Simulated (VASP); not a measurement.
Input of a VASP 6.6.1 run:

File INCAR:

```
SYSTEM = BaO
ALGO     = Normal         ! electronic algorithm
EDIFF    = 1E-6           ! SCF threshold, eV
ENCUT    = 600            ! plane-wave cutoff, eV
GGA      = PE             ! functional
GGA_COMPAT= .False.      
ISIF     = 2              ! what is computed and relaxed
ISMEAR   = -1             ! smearing method
LASPH    = .True.         ! aspherical terms in the spheres
LCHARG   = .True.         ! write CHGCAR
LELF     = .True.         ! ELF
LREAL    = .False.        ! projectors in reciprocal space
LVHAR    = .True.       
LWAVE    = .False.        ! write WAVECAR
NBANDS   = 15             ! bands
NELM     = 120            ! most SCF steps
PREC     = Accurate       ! precision mode
SIGMA    = 0.02           ! smearing width, eV
```

The input KPOINTS:

```
k-points
0
Gamma
  8 8 8
  0 0 0
```

The input POSCAR:

```
BaO
1.0
    0.0000000000      2.8325000000      2.7500000000
    2.8325000000      0.0000000000      2.7500000000
    2.8325000000      2.8325000000      0.0000000000
Ba O
1 1
Direct
    0.0000000000      0.0000000000      0.0000000000
    0.5000000000      0.5000000000      0.5000000000
```

Potentials or basis: VASP PAW PBE potentials, release 64 (Ba_sv, O).

The run is started by

```bash
$ cat potpaw_PBE.64/Ba_sv/POTCAR potpaw_PBE.64/O/POTCAR > POTCAR
$ mpirun -np 1 vasp_std > vasp.out
```

Q: What does it give for the pressure?

A: 0.3 GPa.

Q: Estimate the band gap on the k mesh.

A: 1.92 eV.

Stress tensor (GPa, compression positive):
```
-0.57  0.00  0.00
 0.00 -0.57  0.00
 0.00  0.00  1.94
```

Caveat: the cell differs from its parent crystal (equal xx and yy strain of +3 %); spin-orbit coupling is left out, which moves the levels of the heavy elements. A k mesh can miss the band edges.

Run time: the PBE single point behind this (2 atoms in its input) took 24 s of wall time on one MPI rank of Intel Xeon Platinum 8375C (Ice Lake). The host was shared with other jobs, which can slow a run.
